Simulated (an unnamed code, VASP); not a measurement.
## Au: VASP beside the unnamed code

The input INCAR:

```
ALGO = Fast ; EDIFF = 1E-6
EDIFFG = -0.015 ; ENCUT = 600
GGA = PS ; IBRION = 2
ISIF = 3 ; ISMEAR = 0
LASPH = True ; LCHARG = False
LREAL = False ; LWAVE = False
NELM = 60 ; NSW = 80
PREC = Accurate ; SIGMA = 0.1
```

The input KPOINTS:

```
k-points
0
Gamma
  14 14 14
```

Contents of POSCAR:

```
Au
1.0
    0.0000000000      0.0000000000     -3.2421467878
   -3.2421467878      0.0000000000      0.0000000000
    1.6210733939      4.8632201818      1.6210733939
Au
3
Direct
    0.6666666667      0.6666666667      0.3333333333
    0.0000000000      0.0000000000      0.0000000000
    0.3333333333      0.3333333333      0.6666666667
```

Input for the unnamed code:

```yaml
crystal:
  lattice:
    - [0.0, 0.0, -3.2421467878]
    - [-3.2421467878, 0.0, 0.0]
    - [1.6210733939, 4.8632201818, 1.6210733939]
  atoms:
    - { symbol: Au, position: [0.6666666667, 0.6666666667, 0.3333333333] }
    - { symbol: Au, position: [0.0, 0.0, 0.0] }
    - { symbol: Au, position: [0.3333333333, 0.3333333333, 0.6666666667] }
basis:
  ecutwfc: 420
kpoints:
  mp_grid: { grid: [14, 14, 14] }
hamiltonian:
  xc: pbesol
scf:
  occupations: { method: gaussian, width: 0.1 }
output:
  forces: true
  stress: true
  eigenvalues: true
  write_density: true
  write_potential: true
  elf: true
  volumetric_format: npy
relax:
  adjacent_minimum: "off"
  f_tol: 0.015
  max_steps: 60
  cell: { stress_tol: 0.15 }
```

Alike in both runs: task relaxation of cell and atoms; functional PBEsol; k mesh 14 × 14 × 14; occupations gaussian, width 0.1 eV; no spin polarisation.

```csv
,VASP,unnamed code
version,VASP 6.6.1,unnamed code
potentials or method,"VASP PAW PBE potentials, release 64 (Au)","scalar-relativistic, plane waves, PAW"
plane-wave cutoff (eV),600,420
valence electrons in the cell,33,57
```

|  | VASP | unnamed code | unnamed code less VASP |
| --- | --- | --- | --- |
| gap on the k mesh at the Fermi level, each at its own relaxed structure (eV) | none | none | - |
| relaxed volume (Å³/atom) | 16.99 | 17.01 | +0.019 |
| relaxed length of the cell vector where the two differ most in proportion (Å) | 2.903 | 2.907 | +0.0039 |

VASP's potentials were made for PBE, not for PBEsol. A gap of «none» marks a metal or a gap that the smearing closes. VASP's potentials hold 33 valence electrons a cell and the unnamed code's 57, so a difference there can come from the potentials and not from the codes.

Neither program's run includes spin-orbit coupling.

Cost of the runs:

|  | VASP | unnamed code |
| --- | --- | --- |
| wall time | not given | 217 s |
| run on | 1 core | 1 thread |
| processor | virtual AMD Turin | Intel Xeon Platinum 8488C (Sapphire Rapids) |
| launch command | `mpirun -np 1 vasp_std > vasp.out` | `dft run input.yaml --threads 1 --pin off --max-ram 2560MiB --backend cpu --events-out ev --progress --plain --runs-dir out` |

Each run was timed once on a host shared with other jobs, which can slow it. The unnamed code's time covers its whole relaxation, of 14 steps. The unnamed code was a development build.
